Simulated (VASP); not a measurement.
Set up this calculation in VASP 6.6.1, as the native input.

```
Task                   : relaxation of cell and atoms
Functional             : PBE
Potentials or basis    : VASP PAW PBE potentials, release 64 (In_d, Sb, As)
Cutoff                 : 600 eV
k mesh                 : 10 × 10 × 4
Occupations            : gaussian, width 0.1 eV
Spin                   : no spin polarisation
Dipole correction      : no
Further INCAR settings : ALGO = Normal; EDIFF = 1e-06; IBRION = 2; EDIFFG = -0.01; NSW = 100; ISIF = 3
```

The structure of InSb2As3 lies in POSCAR:

```
InSb2As3
1.0
    3.9055311672      0.0000000000      0.0000000000
    0.0000000000      3.9055311672      0.0000000000
    0.0000000000      0.0000000000     10.7593028454
In Sb As
1 2 3
Direct
    0.0000000000      0.0000000000      0.0000000000
    0.0000000000      0.0000000000      0.2807381254
    0.0000000000      0.0000000000      0.7192618746
    0.5000000000      0.0000000000      0.5000000000
    0.0000000000      0.5000000000      0.5000000000
    0.5000000000      0.5000000000      0.0000000000
```

The cell was generated, and may not be a known phase.

These files were run (other wordings do the same):

INCAR

```
PREC = Accurate ; ENCUT = 600
EDIFF = 1E-6 ; ISMEAR = 0
SIGMA = 0.1 ; LREAL = False
LASPH = True ; NELM = 100
ALGO = Normal ; ISIF = 3
LWAVE = False ; LCHARG = False
GGA = PE ; IBRION = 2
NSW = 100 ; EDIFFG = -0.01
```

KPOINTS

```
Automatic mesh
0
Gamma
  10 10 4
```

Potentials or basis: VASP PAW PBE potentials, release 64 (In_d, Sb, As).

Command:

```sh
$ cat potpaw_PBE.64/In_d/POTCAR potpaw_PBE.64/Sb/POTCAR potpaw_PBE.64/As/POTCAR > POTCAR
$ mpirun -np 1 vasp_std > vasp.out
```

Results of the run:

```json
{
 "Relaxed volume": "27.73 Å³/atom",
 "Relaxed cell": "a = 3.965 Å, b = 3.965 Å, c = 10.581 Å, α = 90.00°, β = 90.00°, γ = 90.00°",
 "Space group after relaxing (to 0.1 Å)": "P4/mmm (No. 123)",
 "Energy gained by relaxing": "7.3 meV/atom",
 "Ionic steps": "8",
 "Pressure after relaxing": "0.0 GPa",
 "Largest force after relaxing": "0.007 eV/Å",
 "Band gap on the k mesh": "zero (bands 19 and 20 overlap by 1.63 eV)"
}
```

Caveat: spin-orbit coupling is left out, which moves the levels of the heavy elements.

It took 37 min on 1 thread of Intel Xeon 8259CL, with other jobs on the host, peak memory 0.54 GiB.
